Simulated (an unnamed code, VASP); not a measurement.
## Two plane-wave programs on W

```
W
1.0
     0.00000    2.02659    2.02659
     2.02659    0.00000    2.02659
     2.02659    2.02659    0.00000
W
1
Direct
  0.00000 0.00000 0.00000
```

Alike in both runs: functional RPBE; k mesh 11 × 11 × 11; occupations gaussian, width 0.1 eV; no spin polarisation.

The unnamed code relaxed the structure, and its values are those at the end. VASP's run is a single point on that final structure, the one shown.

|  | VASP | unnamed code |
| --- | --- | --- |
| version | VASP 6.6.1 | unnamed code |
| potentials or method | VASP PAW PBE potentials, release 64 (W_sv), cutoff 500 eV | plane waves, PAW |
| valence electrons in the cell | 14 | 14 |

VASP gave:

```
pressure (GPa) : 0.3
```

Question: Which values does the unnamed code return?

Answer: Pressure (GPa): 0.0.

VASP's potentials were made for PBE, not for RPBE.

Spin-orbit coupling is off throughout.
